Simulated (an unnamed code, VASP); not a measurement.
# One calculation of Se, two programs

```
Se
1.0
     3.60393    0.00000    0.00000
     0.00000    3.60393    0.00000
     0.00000    0.00000    4.76646
Se
2
Direct
  0.00000 0.50000 0.92253
  0.50000 0.00000 0.07747
```

Alike in both runs: task relaxation of cell and atoms; functional PBE; k mesh 16 × 16 × 12; occupations gaussian, width 0.1 eV; no spin polarisation.

|  | VASP | unnamed code |
| --- | --- | --- |
| version | VASP 6.6.1 | unnamed code |
| potentials or method | VASP PAW PBE potentials, release 64 (Se) | scalar-relativistic, plane waves, PAW |
| plane-wave cutoff (eV) | 600 | 420 |
| valence electrons in the cell | 12 | 32 |

The unnamed code gave:

```
gap on the k mesh at the Fermi level, each at its own relaxed structure (eV)  : none
relaxed volume (Å³/atom)                                                      : 30.78
relaxed length of the cell vector where the two differ most in proportion (Å) : 4.764
```

What did VASP give for the same quantities?

gap on the k mesh at the Fermi level, each at its own relaxed structure (eV): none; relaxed volume (Å³/atom): 30.90; relaxed length of the cell vector where the two differ most in proportion (Å): 4.781.

A gap of «none» marks a metal or a gap that the smearing closes. VASP's potentials hold 12 valence electrons a cell and the unnamed code's 32, so a difference there can come from the potentials and not from the codes.

Time and hardware:

|  | VASP | unnamed code |
| --- | --- | --- |
| wall time | not given | 215 s |
| run on | 1 core | 1 thread |
| processor | Intel Xeon 6975P-C (Granite Rapids) | Intel Xeon at 2.5 GHz (Skylake/Cascade Lake) |
| launch command | `mpirun -np 1 vasp_std > vasp.out` | `dft run input.yaml --threads 1 --pin off --max-ram 2560MiB --backend cpu --events-out ev --progress --plain --runs-dir out` |

Each run was timed once on a host shared with other jobs, which can slow it. The unnamed code's time covers its whole relaxation, of 5 steps. The unnamed code was a development build. These times show the scale of the cost.
